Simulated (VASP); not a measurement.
The system is HfW.

```
CELL_PARAMETERS angstrom
0.00000 2.93043 2.93043
2.93043 0.00000 2.93043
2.93043 2.93043 0.00000
ATOMIC_POSITIONS crystal
Hf 0.75000 0.75000 0.75000
W 0.00000 0.00000 0.00000
```

- Program: VASP 6.6.1
- Task: relaxation of cell and atoms
- Functional: PBE
- Potentials or basis: VASP PAW PBE potentials, release 64 (Hf_pv, W_sv)
- Cutoff: 600 eV
- k mesh: 6 × 6 × 6
- Occupations: gaussian, width 0.1 eV
- Spin: no spin polarisation

At the start: pressure 11.1 GPa; volume 25.16 Å³/atom.

Q: Where does the relaxation end?

A: Over 3 steps the energy falls by 117.9 meV/atom and the volume is 28.94 Å³/atom (+15.0 %); space group F-43m (No. 216, to 0.1 Å) before and after.

The path:
| step | energy change (eV) | largest force (eV/Å) | pressure (GPa) | volume (Å³) |
| --- | --- | --- | --- | --- |
| 1 | 0.0000 | 0.0000 | 11.14 | 50.33 |
| 2 | -0.1163 | 0.0000 | -5.56 | 64.18 |
| 3 | -0.2358 | 0.0000 | -0.06 | 57.89 |

Final structure:
```cif
data_structure
_symmetry_space_group_name_H-M 'P 1'
_symmetry_Int_Tables_number 1
_cell_length_a 4.3421
_cell_length_b 4.3421
_cell_length_c 4.3421
_cell_angle_alpha 60.000
_cell_angle_beta 60.000
_cell_angle_gamma 60.000
_cell_volume 57.89
loop_
_atom_site_label
_atom_site_type_symbol
_atom_site_fract_x
_atom_site_fract_y
_atom_site_fract_z
_atom_site_occupancy
Hf1 Hf 0.75000 0.75000 0.75000 1
W1 W 0.00000 0.00000 0.00000 1
```

Caveat: the volume moved by over 15 % at a fixed basis, so the end points are rough.

The PBE cell relaxation behind this (2 atoms in its input) took 2.6 min on one MPI rank of Intel Xeon 8259CL. Command: `mpirun -np 1 vasp_std > vasp.out`. The host was shared with other jobs, which can slow a run.
